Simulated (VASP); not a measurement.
# Ti2NbB3 (P-3m1) in VASP: a series of runs

The runs below take Ti2NbB3 through single point, relaxation of cell and atoms, with PBE.

Program: VASP 6.6.1. These are calculated values, not measurements. Logs are shortened: lines on timing, memory, paths and dates and some standing lists are left out, and cuts for length are marked.

### Step 1. The cell of the first run

Symmetry: P-3m1, No. 164, trigonal system. The conventional cell has a = 3.226 Å, b = 3.226 Å, c = 7.881 Å, α = 90.00°, β = 90.00°, γ = 120.00°. Within 3.0 Å of Ti (site symmetry 3m) lie 6 B at 2.27 to 2.28 Å. Within 3.0 Å of Nb (site symmetry -3m) lie 6 B at 2.29 Å. Within 3.0 Å of B (site symmetry 3m) lie 3 Ti at 2.28 Å and 3 Nb at 2.29 Å. B (site symmetry -3m) has 6 Ti at 2.27 Å within 3.0 Å.

The cell was generated, and may not be a known phase.

### Step 2. Single point, PBE

INCAR

```
PREC = Accurate ; ENCUT = 520
EDIFF = 1E-7 ; ISMEAR = 0
SIGMA = 0.1 ; LREAL = F
LASPH = T ; NELM = 60
ALGO = Normal ; ISIF = 2
LWAVE = F ; LCHARG = F
GGA = PE ; NBANDS = 32
```

KPOINTS

```
regular mesh
0
Gamma
  12 12 6
```

POSCAR

```
Ti2NbB3
1.0
    3.2259321513      0.0000000000      0.0000000000
   -1.6129660756      2.7937391939      0.0000000000
    0.0000000000      0.0000000000      7.8807987097
Ti Nb B
2 1 3
Direct
    0.6666666667      0.3333333333      0.6638670232
    0.3333333333      0.6666666667      0.3361329768
    0.0000000000      0.0000000000      0.0000000000
    0.6666666667      0.3333333333      0.1700072800
    0.3333333333      0.6666666667      0.8299927200
    0.0000000000      0.0000000000      0.5000000000
```

Potentials or basis: VASP PAW PBE potentials, release 64 (Ti_sv, Nb_sv, B).

Started as:

```console
> cat potpaw_PBE.64/Ti_sv/POTCAR potpaw_PBE.64/Nb_sv/POTCAR potpaw_PBE.64/B/POTCAR > POTCAR
> mpirun -np 1 vasp_std > vasp.out
```

OUTCAR:

```text
PREC = Accurate
   ENCUT = 520
   EDIFF = 1E-7
   ISMEAR = 0
   LREAL = F
   LASPH = T
   NELM = 60
   ISIF = 2
   GGA = PE

 ion  position               nearest neighbor table
   1  0.667  0.333  0.664-   6 2.27   6 2.27   6 2.27   5 2.28   5 2.28   5 2.28
   2  0.333  0.667  0.336-   6 2.27   6 2.27   6 2.27   4 2.28   4 2.28   4 2.28
   3  0.000  0.000  0.000-   4 2.29   5 2.29   5 2.29   4 2.29   4 2.29   5 2.29
   4  0.667  0.333  0.170-   2 2.28   2 2.28   2 2.28   3 2.29   3 2.29   3 2.29
   5  0.333  0.667  0.830-   1 2.28   1 2.28   1 2.28   3 2.29   3 2.29   3 2.29
   6  0.000  0.000  0.500-   1 2.27   2 2.27   2 2.27   1 2.27   1 2.27   2 2.27

  LATTYP: Found a hexagonal cell.
 ALAT       =     3.2259321513
 C/A-ratio  =     2.4429524057

  Lattice vectors:

 A1 = (   3.2259321513,   0.0000000000,   0.0000000000)
 A2 = (  -1.6129660756,   2.7937391939,   0.0000000000)
 A3 = (   0.0000000000,   0.0000000000,   7.8807987097)

Analysis of symmetry for initial positions (statically):
=====================================================================
 Subroutine PRICEL returns:
 Original cell was already a primitive cell.

 Routine SETGRP: Setting up the symmetry group for a
 hexagonal supercell.

 Subroutine GETGRP returns: Found 12 space group operations
 (whereof 12 operations were pure point group operations)
 out of a pool of 24 trial point group operations.

The static configuration has the point symmetry D_3d.

Analysis of symmetry for dynamics (positions and initial velocities):
=====================================================================
 Subroutine PRICEL returns:
 Original cell was already a primitive cell.

 Routine SETGRP: Setting up the symmetry group for a
 hexagonal supercell.

 Subroutine GETGRP returns: Found 12 space group operations
 (whereof 12 operations were pure point group operations)
 out of a pool of 24 trial point group operations.

The dynamic configuration has the point symmetry D_3d.

 Subroutine INISYM returns: Found 12 space group operations
 (whereof 12 operations are pure point group operations),
 and found     1 'primitive' translations

----------------------------------------------------------------------------------------

                                     Primitive cell

  volume of cell :      71.0250

  direct lattice vectors                    reciprocal lattice vectors
     3.225932151  0.000000000  0.000000000     0.309987921  0.178971609  0.000000000
    -1.612966076  2.793739194  0.000000000     0.000000000  0.357943219  0.000000000
     0.000000000  0.000000000  7.880798710     0.000000000  0.000000000  0.126890692

  length of vectors
     3.225932151  3.225932151  7.880798710     0.357943219  0.357943219  0.126890692

  position of ions in fractional coordinates (direct lattice)
     0.666666667  0.333333333  0.663867023
     0.333333333  0.666666667  0.336132977
     0.000000000  0.000000000  0.000000000
     0.666666667  0.333333333  0.170007280
     0.333333333  0.666666667  0.829992720
     0.000000000  0.000000000  0.500000000

  ion indices of the primitive-cell ions
   primitive index   ion index
                 1           1
                 2           2
                 3           3
                 4           4
                 5           5
                 6           6

----------------------------------------------------------------------------------------

 KPOINTS: regular mesh

Automatic generation of k-mesh.
 Grid dimensions read from file:
 generate k-points for:   12   12    6

 Generating k-lattice:

  Cartesian coordinates                     Fractional coordinates (reciprocal lattice)
     0.025832327  0.014914301  0.000000000     0.083333333  0.000000000  0.000000000
     0.000000000  0.029828602  0.000000000     0.000000000  0.083333333  0.000000000
     0.000000000  0.000000000  0.021148449     0.000000000  0.000000000  0.166666667

  Length of vectors
     0.029828602  0.029828602  0.021148449

  Shift w.r.t. Gamma in fractional coordinates (k-lattice)
     0.000000000  0.000000000  0.000000000

 Subroutine IBZKPT returns following result:
 ===========================================

 Found    100 irreducible k-points:

 Following reciprocal coordinates:
            Coordinates               Weight
  0.000000  0.000000  0.000000      1.000000
  0.083333 -0.000000  0.000000      6.000000
  0.166667 -0.000000  0.000000      6.000000
  0.250000 -0.000000  0.000000      6.000000
  0.333333 -0.000000  0.000000      6.000000
  0.416667 -0.000000  0.000000      6.000000
[... 16 lines left out ...]
  0.166667 -0.000000  0.166667      6.000000
  0.000000  0.166667  0.166667      6.000000
 [... further k-points ...]
   k-points           NKPTS =    100   k-points in BZ     NKDIM =    100   number of bands    NBANDS=     32
   number of dos      NEDOS =    301   number of ions     NIONS =      6
   total plane-waves  NPLWV =  34560
   dimension x,y,z NGX =    24 NGY =   24 NGZ =   60
   dimension x,y,z NGXF=    48 NGYF=   48 NGZF=  120
   ions per type =               2   1   3
   NGX,Y,Z   is equivalent  to a cutoff of  12.37, 12.37, 12.66 a.u.
   NGXF,Y,Z  is equivalent  to a cutoff of  24.74, 24.74, 25.31 a.u.
 SYSTEM =  unknown system
   PREC   = accura    normal or accurate (medium, high low for compatibility)
   ISTART =      0    job   : 0-new  1-cont  2-samecut
   ICHARG =      2    charge: 1-file 2-atom 10-const
   ISPIN  =      1    spin polarized calculation?
   LNONCOLLINEAR =      F non collinear calculations
   LSORBIT =      F    spin-orbit coupling
   LASPH  =      T    aspherical Exc in radial PAW
   ENCUT  =  520.0 eV  38.22 Ry    6.18 a.u.   6.00  6.00 14.65*2*pi/ulx,y,z
   NELM   =     60;   NELMIN=  2; NELMDL= -5     # of ELM steps
   EDIFF  = 0.1E-06   stopping-criterion for ELM
   LREAL  =      F    real-space projection
   EDIFFG = 0.1E-05   stopping-criterion for IOM
   NSW    =      0    number of steps for IOM
   IBRION =     -1    ionic relax: 0-MD 1-quasi-New 2-CG
   NFREE  =      0    steps in history (QN), initial steepest desc. (CG)
   ISIF   =      2    stress and relaxation
   ISYM   =      2    0-nonsym 1-usesym 2-fastsym
   POTIM  = 0.5000    time-step for ionic-motion
   TEBEG  =    0.0;   TEEND  =   0.0 temperature during run
   PSTRESS=    0.0 pullay stress
   NELECT =      46.0000    total number of electrons
   NUPDOWN=      -1.0000    fix difference up-down
   EMIN   =  10.00;   EMAX   =-10.00  energy-range for DOS
   EFERMI =   0.00;   METHOD = LEGACY
   ISMEAR =     0;   SIGMA  =   0.10  broadening in eV -4-tet -1-fermi 0-gaus
   EFERMI_NEDOS =   21; number of points for ismear=-14 and -15
   IALGO  =     38    algorithm
   IMIX   =      4    mixing-type and parameters
     AMIX     =   0.40;   BMIX     =  1.00
     AMIX_MAG =   1.60;   BMIX_MAG =  1.00
  volume/ion in A,a.u.               =      11.84        79.88
  Fermi-wavevector in a.u.,A,eV,Ry     =   1.416414  2.676635 27.296413  2.006230
  Thomas-Fermi vector in A             =   2.537751
   LORBIT       =      0    0 simple, 1 ext, 2 COOP (PROOUT), +10 PAW based schemes
   GGA     = PE    functional components
   LHFCALC =     F    Hartree Fock is set to
   AEXX    =    0.0000 exact exchange contribution
   IVDW    =     0    specifies the selected vdW correction
   LEPSILON=     F    determine dielectric tensor
   LRPA    =     F    only Hartree local field effects (RPA)
 non-spin polarized calculation
 Gauss-broadening in eV      SIGMA  =   0.10
  energy-cutoff  :      520.00
  volume of cell :       71.03
 maximum number of plane-waves:      1950
   NGX = 11   NGY = 11   NGZ = 29

 number of electron      45.9999998 magnetization

 Free energy of the ion-electron system (eV)
  ---------------------------------------------------
  ext. energy  EPLUGINS =         0.00000000
  ---------------------------------------------------
  free energy    TOTEN  =       -48.64498613 eV

  energy without entropy =      -48.63158717  energy(sigma->0) =      -48.63828665

 E-fermi :   8.0895     XC(G=0): -12.1206

 val. band max:        8.0829656108   @ k =   0.2500   0.1667   0.5000
 cond. band min:       8.0905759957   @ k =   0.1667   0.0833   0.5000
 fundamental gap:      0.0076103849
 Fermi energy:         8.0894762759

 k-point     1 :       0.0000    0.0000    0.0000
  band No.  band energies     occupation
      1     -47.7962      2.00000
      2     -47.7745      2.00000
      3     -46.0725      2.00000
      4     -24.1615      2.00000
      5     -24.0151      2.00000
      6     -23.9502      2.00000
[... 24 lines left out ...]
     31      11.9439      0.00000
     32      12.1825      0.00000

 k-point     2 :       0.0833   -0.0000    0.0000
  band No.  band energies     occupation
      1     -47.7943      2.00000
      2     -47.7731      2.00000
      3     -46.0690      2.00000
      4     -24.1576      2.00000
      5     -24.0177      2.00000
      6     -23.9624      2.00000
[... 24 lines left out ...]
     31      12.1918      0.00000
     32      12.5159      0.00000

 k-point     3 :       0.1667   -0.0000    0.0000
  band No.  band energies     occupation
      1     -47.7888      2.00000
      2     -47.7696      2.00000
      3     -46.0591      2.00000
      4     -24.1471      2.00000
      5     -24.0347      2.00000
      6     -23.9882      2.00000
[... 24 lines left out ...]
     31      12.4041      0.00000
     32      12.7607      0.00000

 k-point     4 :       0.2500   -0.0000    0.0000
  band No.  band energies     occupation
      1     -47.7811      2.00000
      2     -47.7648      2.00000
      3     -46.0457      2.00000
      4     -24.1355      2.00000
      5     -24.0791      2.00000
      6     -24.0315      2.00000
[... 654 lines left out ...]
     31      12.2738      0.00000
     32      12.3743      0.00000

 k-point    23 :       0.1667   -0.0000    0.1667
  band No.  band energies     occupation
      1     -47.7887      2.00000
      2     -47.7696      2.00000
      3     -46.0591      2.00000
      4     -24.1491      2.00000
      5     -24.0336      2.00000
      6     -23.9868      2.00000
[... 24 lines left out ...]
     31      12.6443      0.00000
     32      12.7659      0.00000

 k-point    24 :       0.0000    0.1667    0.1667
  band No.  band energies     occupation
      1     -47.7887      2.00000
      2     -47.7696      2.00000
      3     -46.0591      2.00000
      4     -24.1484      2.00000
      5     -24.0323      2.00000
      6     -23.9893      2.00000
[... 24 lines left out ...]
     31      12.2923      0.00000
     32      12.7536      0.00000

 [... further k-points ...]
[... 5 lines left out ...]
  --------------------------------------------------------------------------------------
  -------------------------------------------------------------------------------------
  Total       -0.0392190     -0.0392190     -0.0370720     -0.0000000      0.0000000      0.0000000
  in kB       -0.8846991     -0.8846991     -0.8362665     -0.0000000      0.0000000      0.0000000
  external PRESSURE =      -0.8685549 kB  Pullay stress =       0.0000000 kB

 VOLUME and BASIS-vectors are now :
 -----------------------------------------------------------------------------
  energy-cutoff  :      520.00
  volume of cell :       71.03
      direct lattice vectors                 reciprocal lattice vectors
     3.225932151  0.000000000  0.000000000     0.309987921  0.178971609  0.000000000
    -1.612966076  2.793739194  0.000000000     0.000000000  0.357943219  0.000000000
     0.000000000  0.000000000  7.880798710     0.000000000  0.000000000  0.126890692

 POSITION                                       TOTAL-FORCE (eV/Angst)
 -----------------------------------------------------------------------------------
      1.61297      0.93125      5.23180         0.000000     -0.000000      0.007750
     -0.00000      1.86249      2.64900        -0.000000      0.000000     -0.007750
      0.00000      0.00000      0.00000         0.000000      0.000000      0.000000
      1.61297      0.93125      1.33979         0.000000      0.000000     -0.011579
     -0.00000      1.86249      6.54101        -0.000000      0.000000      0.011579
      0.00000      0.00000      3.94040         0.000000      0.000000      0.000000
 -----------------------------------------------------------------------------------
    total drift:                                0.000000     -0.000000     -0.000000

  FREE ENERGIE OF THE ION-ELECTRON SYSTEM (eV)
  ---------------------------------------------------
  free  energy   TOTEN  =       -48.6449861252 eV

  energy  without entropy=      -48.6315871730  energy(sigma->0) =      -48.63828665
```

Run time: 1.9 min. Hardware: 1 thread of Intel Xeon 6975P-C (Granite Rapids), shared host; peak memory 0.33 GiB.

What came out:

```yaml
Free_energy: -48.6450 eV
Pressure: -0.1 GPa
Largest_force: 0.012 eV/Å
Band_gap_on_the_k_mesh: zero (bands 23 and 24 overlap by 1.53 eV)
```

Forces in eV/Å, atoms in the order of the input:
```
Ti   0.000  0.000  0.008
Ti   0.000  0.000 -0.008
Nb   0.000  0.000  0.000
B    0.000  0.000 -0.012
B    0.000  0.000  0.012
B    0.000  0.000  0.000
```

Levels at points of the mesh, in eV from the Fermi level:
```csv
k point,band 21,band 22,band 23,band 24,band 25,band 26
"(0.00, 0.00, 0.00)",-0.68,0.99,0.99,1.12,2.08,2.08
"(0.50, 0.00, 0.00)",-1.12,-1.08,-0.67,1.97,1.98,2.84
"(0.00, 0.00, 0.50)",0.17,0.22,0.61,0.61,1.49,1.49
"(0.50, 0.00, 0.50)",-1.22,-1.04,0.26,0.52,1.97,2.06
```

### Step 3. Relaxation of cell and atoms, PBE

INCAR

```
PREC = Accurate
ENCUT = 600
EDIFF = 1E-6
ISMEAR = 0
SIGMA = 0.1
LREAL = F
LASPH = T
NELM = 60
ALGO = Normal
ISIF = 3
LWAVE = F
LCHARG = F
GGA = PE
IBRION = 2
NSW = 100
EDIFFG = -0.01
```

KPOINTS is that of step 2.

POSCAR

```
Ti2NbB3
1.0
    3.2251239081      0.0000000000      0.0000000000
   -1.6125619540      2.7930392347      0.0000000000
    0.0000000000      0.0000000000      7.8897927294
Ti Nb B
2 1 3
Direct
    0.6666666667      0.3333333333      0.6638813790
    0.3333333333      0.6666666667      0.3361186210
    0.0000000000      0.0000000000      0.0000000000
    0.6666666667      0.3333333333      0.1697863518
    0.3333333333      0.6666666667      0.8302136482
    0.0000000000      0.0000000000      0.5000000000
```

Potentials or basis: VASP PAW PBE potentials, release 64 (Ti_sv, Nb_sv, B).

Started as:

```console
> cat potpaw_PBE.64/Ti_sv/POTCAR potpaw_PBE.64/Nb_sv/POTCAR potpaw_PBE.64/B/POTCAR > POTCAR
> mpirun -np 1 vasp_std > vasp.out
```

It took 5.3 min on 1 thread of Intel Xeon 6975P-C (Granite Rapids), shared host; peak memory 0.39 GiB.

The run converged. Its results:

```yaml
Free_energy: -48.6475 eV
Relaxed_volume: 11.83 Å³/atom
Relaxed_cell: a = 3.224 Å, b = 3.224 Å, c = 7.884 Å, α = 90.00°, β = 90.00°, γ = 120.00°
Space_group_after_relaxing_to_0.1_Å: P-3m1 (No. 164)
Energy_gained_by_relaxing: 0.0 meV/atom
Ionic_steps: 3
Pressure_after_relaxing: 0.0 GPa
Largest_force_after_relaxing: 0.008 eV/Å
Band_gap_on_the_k_mesh: zero (bands 23 and 24 overlap by 1.53 eV)
```

Forces in eV/Å, atoms in the order of the input:
```
Ti   0.000  0.000  0.008
Ti   0.000  0.000 -0.008
Nb   0.000  0.000  0.000
B    0.000  0.000  0.007
B    0.000  0.000 -0.007
B    0.000  0.000  0.000
```

Stress tensor (GPa, compression positive):
```
 0.08  0.00  0.00
 0.00  0.08  0.00
 0.00  0.00 -0.05
```

Final structure:
```
Ti Nb B
1.0
     3.22417    0.00000    0.00000
    -1.61208    2.79221    0.00000
     0.00000    0.00000    7.88450
Ti Nb B
2 1 3
Cartesian
  1.6121 0.9307 5.2347
  0.0000 1.8615 2.6498
  -1.6121 2.7922 0.0000
  1.6121 0.9307 1.3389
  0.0000 1.8615 6.5456
  -1.6121 2.7922 3.9422
```

Levels at points of the mesh, in eV from the Fermi level:
```
           k point  band 21  band 22  band 23  band 24  band 25  band 26
(0.00, 0.00, 0.00)    -0.67     0.99     0.99     1.11     2.08     2.08
(0.50, 0.00, 0.00)    -1.12    -1.08    -0.67     1.96     1.99     2.83
(0.00, 0.00, 0.50)     0.17     0.22     0.62     0.62     1.49     1.49
(0.50, 0.00, 0.50)    -1.22    -1.04     0.26     0.53     1.96     2.06
```
